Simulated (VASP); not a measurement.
# ZnS (P6_3mc) in VASP: notebook

Runs on ZnS. Level: PBE. Tasks: relaxation of the atoms.

Everything below comes from runs of VASP 6.6.1. Logs are shortened: lines on timing, memory, paths and dates and some standing lists are left out, and cuts for length are marked.

## (1) The cell of the first run

The structure is hexagonal, space group P6_3mc (No. 186). Conventional cell: a = 3.823 Å, b = 3.823 Å, c = 6.261 Å, α = 90.00°, β = 90.00°, γ = 120.00°. Within 3.1 Å of Zn (site symmetry 3m) lie 4 S at 2.34 to 2.35 Å. S (site symmetry 3m) has 4 Zn at 2.34 to 2.35 Å within 3.1 Å.

## (2) Relaxation of the atoms, PBE

INCAR reads:

```
SYSTEM = ZnS
PREC = Accurate ; ENCUT = 520
EDIFF = 1E-6 ; ISMEAR = -1
SIGMA = 0.02 ; LREAL = .False.
LASPH = .True. ; NELM = 80
ALGO = Normal ; ISIF = 2
LWAVE = .False. ; LCHARG = .False.
GGA = PE ; IBRION = 2
NSW = 80 ; EDIFFG = -0.02
KPAR = 4
```

KPOINTS reads:

```
regular mesh
0
Gamma
  13 13 7
  0 0 0
```

POSCAR reads:

```
ZnS
1.0
    3.8227000000      0.0000000000      0.0000000000
   -1.9113500000      3.3105553110      0.0000000000
    0.0000000000      0.0000000000      6.2607000000
Zn S
2 2
Direct
    0.3333333333      0.6666666667      0.0000000000
    0.6666666667      0.3333333333      0.5000000000
    0.3333333333      0.6666666667      0.3748000000
    0.6666666667      0.3333333333      0.8748000000
```

Potentials or basis: VASP PAW PBE potentials, release 64 (Zn, S).

Run with:

```bash
$ cat potpaw_PBE.64/Zn/POTCAR potpaw_PBE.64/S/POTCAR > POTCAR
$ mpirun -np 4 vasp_std > vasp.out
```

OUTCAR:

```text
SYSTEM = ZnS
   PREC = Accurate
   ENCUT = 520
   EDIFF = 1E-6
   ISMEAR = -1
   LREAL = .False.
   LASPH = .True.
   NELM = 80
   ISIF = 2
   GGA = PE
   IBRION = 2
   NSW = 80
   EDIFFG = -0.02

 ion  position               nearest neighbor table
   1  0.333  0.667  0.000-   4 2.34   4 2.34   4 2.34   3 2.35
   2  0.667  0.333  0.500-   3 2.34   3 2.34   3 2.34   4 2.35
   3  0.333  0.667  0.375-   2 2.34   2 2.34   2 2.34   1 2.35
   4  0.667  0.333  0.875-   1 2.34   1 2.34   1 2.34   2 2.35

  LATTYP: Found a hexagonal cell.
 ALAT       =     3.8227000000
 C/A-ratio  =     1.6377691161

  Lattice vectors:

 A1 = (   3.8227000000,   0.0000000000,   0.0000000000)
 A2 = (  -1.9113500000,   3.3105553110,   0.0000000000)
 A3 = (   0.0000000000,   0.0000000000,   6.2607000000)

Analysis of symmetry for initial positions (statically):
=====================================================================
 Subroutine PRICEL returns:
 Original cell was already a primitive cell.

 Routine SETGRP: Setting up the symmetry group for a
 hexagonal supercell.

 Subroutine GETGRP returns: Found 12 space group operations
 (whereof  6 operations were pure point group operations)
 out of a pool of 24 trial point group operations.

The static configuration has the point symmetry C_3v.
 The point group associated with its full space group is C_6v.

Analysis of symmetry for dynamics (positions and initial velocities):
=====================================================================
 Subroutine PRICEL returns:
 Original cell was already a primitive cell.

 Routine SETGRP: Setting up the symmetry group for a
 hexagonal supercell.

 Subroutine GETGRP returns: Found 12 space group operations
 (whereof  6 operations were pure point group operations)
 out of a pool of 24 trial point group operations.

The dynamic configuration has the point symmetry C_3v.
 The point group associated with its full space group is C_6v.

 Subroutine INISYM returns: Found 12 space group operations
 (whereof  6 operations are pure point group operations),
 and found     1 'primitive' translations

[... 94 lines left out ...]
   LSORBIT =      F    spin-orbit coupling
   LASPH  =      T    aspherical Exc in radial PAW
   ENCUT  =  520.0 eV  38.22 Ry    6.18 a.u.   7.11  7.11 11.64*2*pi/ulx,y,z
   NELM   =     80;   NELMIN=  2; NELMDL= -5     # of ELM steps
   EDIFF  = 0.1E-05   stopping-criterion for ELM
   LREAL  =      F    real-space projection
   EDIFFG = -.2E-01   stopping-criterion for IOM
   NSW    =     80    number of steps for IOM
   IBRION =      2    ionic relax: 0-MD 1-quasi-New 2-CG
   NFREE  =      1    steps in history (QN), initial steepest desc. (CG)
   ISIF   =      2    stress and relaxation
   ISYM   =      2    0-nonsym 1-usesym 2-fastsym
   POTIM  = 0.5000    time-step for ionic-motion
   TEBEG  =    0.0;   TEEND  =   0.0 temperature during run
   PSTRESS=    0.0 pullay stress
   NELECT =      36.0000    total number of electrons
   NUPDOWN=      -1.0000    fix difference up-down
   EMIN   =  10.00;   EMAX   =-10.00  energy-range for DOS
   EFERMI =   0.00;   METHOD = LEGACY
   ISMEAR =    -1;   SIGMA  =   0.02  broadening in eV -4-tet -1-fermi 0-gaus
   EFERMI_NEDOS =   21; number of points for ismear=-14 and -15
   IALGO  =     38    algorithm
   IMIX   =      4    mixing-type and parameters
     AMIX     =   0.40;   BMIX     =  1.00
     AMIX_MAG =   1.60;   BMIX_MAG =  1.00
  volume/ion in A,a.u.               =      19.81       133.67
  Fermi-wavevector in a.u.,A,eV,Ry     =   1.258571  2.378354 21.551637  1.584001
  Thomas-Fermi vector in A             =   2.392174
   LORBIT       =      0    0 simple, 1 ext, 2 COOP (PROOUT), +10 PAW based schemes
   GGA     = PE    functional components
   LHFCALC =     F    Hartree Fock is set to
   AEXX    =    0.0000 exact exchange contribution
   IVDW    =     0    specifies the selected vdW correction
   LEPSILON=     F    determine dielectric tensor
   LRPA    =     F    only Hartree local field effects (RPA)
 conjugate gradient relaxation of ions
 non-spin polarized calculation
  energy-cutoff  :      520.00
  volume of cell :       79.23
 maximum number of plane-waves:      2150
   NGX = 15   NGY = 15   NGZ = 23

 number of electron      35.9999987 magnetization

 Free energy of the ion-electron system (eV)
  ---------------------------------------------------
  ext. energy  EPLUGINS =         0.00000000
  ---------------------------------------------------
  free energy    TOTEN  =       -13.68576268 eV

  energy without entropy =      -13.68576268  energy(sigma->0) =      -13.68576268

 E-fermi :   2.4684     XC(G=0):  -9.6046

 val. band max:        2.0846367105   @ k =   0.0000   0.0000   0.0000
 cond. band min:       4.2553212513   @ k =   0.0000   0.0000   0.0000
 fundamental gap:      2.1706845407
 Fermi energy:         2.4683874808

 k-point     1 :       0.0000    0.0000    0.0000
  band No.  band energies     occupation
      1     -11.0502      2.00000
      2     -10.1247      2.00000
      3      -4.2396      2.00000
      4      -4.2283      2.00000
      5      -4.2283      2.00000
      6      -4.1474      2.00000
[... 589 lines left out ...]
     21       7.9219      0.00000
     22       8.7211      0.00000

 [... further k-points ...]

------------------------ aborting loop because EDIFF is reached ----------------------------------------

  FORCE on cell =-STRESS in cart. coord.  units (eV):
  Direction    XX          YY          ZZ          XY          YZ          ZX
  --------------------------------------------------------------------------------------
  -------------------------------------------------------------------------------------
  Total        0.7248945      0.7248945      0.7951286      0.0000000      0.0000000      0.0000000
  in kB       14.6585630     14.6585630     16.0788129      0.0000000      0.0000000      0.0000000
  external PRESSURE =      15.1319797 kB  Pullay stress =       0.0000000 kB

 VOLUME and BASIS-vectors are now :
 -----------------------------------------------------------------------------
  energy-cutoff  :      520.00
  volume of cell :       79.23
      direct lattice vectors                 reciprocal lattice vectors
     3.822700000  0.000000000  0.000000000     0.261595208  0.151032064  0.000000000
    -1.911350000  3.310555311  0.000000000     0.000000000  0.302064127  0.000000000
     0.000000000  0.000000000  6.260700000     0.000000000  0.000000000  0.159726548

 POSITION                                       TOTAL-FORCE (eV/Angst)
 -----------------------------------------------------------------------------------
     -0.00000      2.20704      0.00000         0.000000     -0.000000      0.005858
      1.91135      1.10352      3.13035        -0.000000      0.000000      0.005858
     -0.00000      2.20704      2.34651         0.000000      0.000000     -0.005858
      1.91135      1.10352      5.47686        -0.000000     -0.000000     -0.005858
 -----------------------------------------------------------------------------------
    total drift:                               -0.000000     -0.000000      0.000173

  FREE ENERGIE OF THE ION-ELECTRON SYSTEM (eV)
  ---------------------------------------------------
  free  energy   TOTEN  =       -13.6857626840 eV

  energy  without entropy=      -13.6857626840  energy(sigma->0) =      -13.68576268

 reached required accuracy - stopping structural energy minimisation
```

OSZICAR:

```text
N       E                     dE             d eps       ncg     rms          rms(c)
DAV:   1     0.236926508883E+03    0.23693E+03   -0.17548E+04  3696   0.197E+03
DAV:   2     0.799101497173E+01   -0.22894E+03   -0.22278E+03  3854   0.379E+02
DAV:   3    -0.140202530243E+02   -0.22011E+02   -0.21883E+02  4470   0.119E+02
DAV:   4    -0.145310937042E+02   -0.51084E+00   -0.51033E+00  4290   0.186E+01
DAV:   5    -0.145405506630E+02   -0.94570E-02   -0.94559E-02  4578   0.250E+00    0.969E+00
DAV:   6    -0.136694975016E+02    0.87105E+00   -0.20236E+00  5768   0.435E+01    0.758E+00
DAV:   7    -0.137030682973E+02   -0.33571E-01   -0.19877E+00  4032   0.811E+00    0.335E+00
DAV:   8    -0.136845657411E+02    0.18503E-01   -0.12276E-01  4960   0.485E+00    0.114E+00
DAV:   9    -0.136853568959E+02   -0.79115E-03   -0.20893E-02  5108   0.270E+00    0.284E-01
DAV:  10    -0.136855168101E+02   -0.15991E-03   -0.14745E-03  4212   0.443E-01    0.176E-01
DAV:  11    -0.136857518399E+02   -0.23503E-03   -0.32131E-04  4260   0.124E-01    0.722E-02
DAV:  12    -0.136857599766E+02   -0.81367E-05   -0.23869E-05  5280   0.728E-02    0.147E-02
DAV:  13    -0.136857621803E+02   -0.22037E-05   -0.38622E-06  3910   0.174E-02    0.894E-03
DAV:  14    -0.136857626840E+02   -0.50367E-06   -0.10746E-06  3260   0.128E-02
   1 F= -.13685763E+02 E0= -.13685763E+02  d E =-.136858E+02
```

Run time: 64 s. Hardware: 4 MPI ranks of AMD EPYC 7R43 (Zen 3), shared host; peak memory 0.24 GiB.

What came out:

```
Free energy                  : -13.6858 eV
Pressure after relaxing      : 1.5 GPa
Largest force after relaxing : 0.006 eV/Å
Band gap on the k mesh       : 2.17 eV
```

Forces on the atoms (eV/Å):
```
Zn   0.000  0.000  0.006
Zn   0.000  0.000  0.006
S    0.000  0.000 -0.006
S    0.000  0.000 -0.006
```

Final structure:
```cif
data_structure
_symmetry_space_group_name_H-M 'P 1'
_symmetry_Int_Tables_number 1
_cell_length_a 3.8227
_cell_length_b 3.8227
_cell_length_c 6.2607
_cell_angle_alpha 90.000
_cell_angle_beta 90.000
_cell_angle_gamma 120.000
_cell_volume 79.23
loop_
_atom_site_label
_atom_site_type_symbol
_atom_site_fract_x
_atom_site_fract_y
_atom_site_fract_z
_atom_site_occupancy
Zn1 Zn 0.33333 0.66667 0.00000 1
Zn2 Zn 0.66667 0.33333 0.50000 1
S1 S 0.33333 0.66667 0.37480 1
S2 S 0.66667 0.33333 0.87480 1
```

Caveat: the relaxation stopped at its first step, so nothing moved. A k mesh can miss the band edges.

## (3) Relaxation of the atoms, PBE (20.60 Å³/atom)

This run uses another cell than the first one, of 20.60 Å³/atom.

INCAR reads:

```
SYSTEM = ZnS
ALGO     = Normal         ! electronic algorithm
EDIFF    = 1E-7           ! SCF threshold, eV
EDIFFG   = -0.02          ! ionic threshold
ENCUT    = 520            ! plane-wave cutoff, eV
GGA      = PE             ! functional
IBRION   = 2              ! ionic algorithm
ISIF     = 2              ! what is computed and relaxed
ISMEAR   = -1             ! smearing method
KPAR     = 4            
LASPH    = .TRUE.         ! aspherical terms in the spheres
LCHARG   = .FALSE.        ! write CHGCAR
LREAL    = .FALSE.        ! projectors in reciprocal space
LWAVE    = .FALSE.        ! write WAVECAR
NELM     = 80             ! most SCF steps
NSW      = 80             ! ionic steps
PREC     = Accurate       ! precision mode
SIGMA    = 0.02           ! smearing width, eV
```

KPOINTS reads:

```
k-points
0
G
  13 13 7
  0 0 0
```

POSCAR reads:

```
ZnS
1.0
    3.8730044530      0.0000000000      0.0000000000
   -1.9365022265      3.3541202452      0.0000000000
    0.0000000000      0.0000000000      6.3430870795
Zn S
2 2
Direct
    0.3333333333      0.6666666667      0.0000000000
    0.6666666667      0.3333333333      0.5000000000
    0.3333333333      0.6666666667      0.3748000000
    0.6666666667      0.3333333333      0.8748000000
```

Potentials or basis: VASP PAW PBE potentials, release 64 (Zn, S).

Run with:

```bash
$ cat potpaw_PBE.64/Zn/POTCAR potpaw_PBE.64/S/POTCAR > POTCAR
$ mpirun -np 4 vasp_std > vasp.out
```

Run time: 54 s. Hardware: 4 MPI ranks of Oxide Virtual Turin-like, shared host; peak memory 0.26 GiB.

It converged, with:

```
Free energy             : -13.6885 eV
Pressure after relaxing : -1.2 GPa
Band gap on the k mesh  : 1.99 eV
```

Stress tensor (GPa, compression positive):
```
-1.24  0.00  0.00
 0.00 -1.24  0.00
 0.00  0.00 -1.14
```

Final structure:
```
Zn S
1.0
     3.87300    0.00000    0.00000
    -1.93650    3.35412    0.00000
     0.00000    0.00000    6.34309
Zn S
2 2
Direct
  0.33333 0.66667 0.00000
  0.66667 0.33333 0.50000
  0.33333 0.66667 0.37480
  0.66667 0.33333 0.87480
```

Levels at points of the mesh, in eV from the valence-band top:
```csv
k point,band 16,band 17,band 18,band 19,band 20,band 21
"(0.00, 0.00, 0.00)",-0.07,0.00,0.00,1.99,3.01,6.34
```
